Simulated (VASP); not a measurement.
Here is a VASP 6.6.1 calculation.

INCAR

```
SYSTEM = Si16F
PREC = Accurate
ENCUT = 520
EDIFF = 1E-6
ISMEAR = 0
SIGMA = 0.05
LREAL = .FALSE.
LASPH = .TRUE.
NELM = 120
ALGO = Normal
ISIF = 2
LWAVE = .FALSE.
LCHARG = .FALSE.
GGA = PS
NELECT = 72.0
NBANDS = 50
GGA_COMPAT = .FALSE.
```

File KPOINTS:

```
regular mesh
0
G
  1 1 1
  0 0 0
```

The input POSCAR:

```
Si16F
1.0
    0.0000000000      5.4300000000      5.4300000000
    5.4300000000      0.0000000000      5.4300000000
    5.4300000000      5.4300000000      0.0000000000
Si F
16 1
Direct
   -0.0036872007      0.1941223757     -0.0667894107
    0.1642310313      0.1274264273      0.1518684162
    0.0876350829      0.0378041436      0.5365336096
    0.1634348987      0.2977343462      0.5491873849
    0.0070002762      0.4953831492      0.0885032228
   -0.0997473297      0.7190714549      0.2858909761
    0.0450899632      0.8160665746      0.4133430018
   -0.1229172192      0.7603555249      0.8064711786
    0.3844406077     -0.2247822284      0.1500630755
    0.6547425414     -0.1047931860      0.0971721915
    0.4571434622     -0.0716907919      0.4463464088
    0.8231182320     -0.4311489871      0.6519478821
    0.0599879374      0.8456415285     -0.0757299263
    0.7138464088      0.4850738490      0.0342169429
    0.8552000921      0.3768446593      0.4841868324
    0.4258415285      0.6999796501      0.7879855433
    0.6639682320      1.1367076427     -0.0653573665
```

Potentials or basis: VASP PAW PBE potentials, release 64 (Si, F).

Launch:

```sh
$ cat potpaw_PBE.64/Si/POTCAR potpaw_PBE.64/F/POTCAR > POTCAR
$ mpirun -np 1 vasp_gam > vasp.out
```

(1) Predict the largest force.

Answers

(1) 1.183 eV/Å.

Caveat: the k points lie up to 1.00 Å⁻¹ apart, too coarse for converged energies, forces and pressures; the cell carries a net charge on a neutralising background, which shifts energy and pressure; the PAW data sets were made with another functional, which shifts forces and pressure a little.

Run time: the PBEsol single point behind this (17 atoms in its input) took 1.9 min on one MPI rank of Intel Xeon 8481C. The host was shared, so the time is rough.
